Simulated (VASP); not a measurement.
Here is a VASP 6.6.1 calculation.

The input INCAR:

```
PREC = Accurate
ENCUT = 600
EDIFF = 1E-6
ISMEAR = 0
SIGMA = 0.01
LREAL = False
LASPH = True
NELM = 120
ALGO = Normal
ISIF = 2
LWAVE = False
LCHARG = True
GGA = PE
LELF = True
LVHAR = True
NBANDS = 15
GGA_COMPAT = False
```

The input KPOINTS:

```
regular mesh
0
Gamma
  6 6 6
```

File POSCAR:

```
SrO
1.0
    0.0000000000      2.6034907543      2.5716301365
    2.6034907543      0.0000000000      2.5716301365
    2.6034907543      2.6034907543      0.0000000000
Sr O
1 1
Direct
    0.0000000000      0.0000000000      0.0000000000
    0.5000000000      0.5000000000      0.5000000000
```

Potentials or basis: VASP PAW PBE potentials, release 64 (Sr_sv, O).

Run with:

```bash
$ cat potpaw_PBE.64/Sr_sv/POTCAR potpaw_PBE.64/O/POTCAR > POTCAR
$ mpirun -np 1 vasp_std > vasp.out
```

Question: What does it give for the band gap on the k mesh?

Answer: 3.22 eV (least direct gap 3.37 eV).

Question: What does it give for the pressure?

Answer: 0.9 GPa.

Stress tensor (GPa, compression positive):
```
0.41 0.00 0.00
0.00 0.41 0.00
0.00 0.00 1.96
```

A k mesh can miss the band edges.

The PBE single point behind this (2 atoms in its input) took 25 s (wall time) on one MPI rank of Intel Xeon 8481C. The host was shared with other jobs.
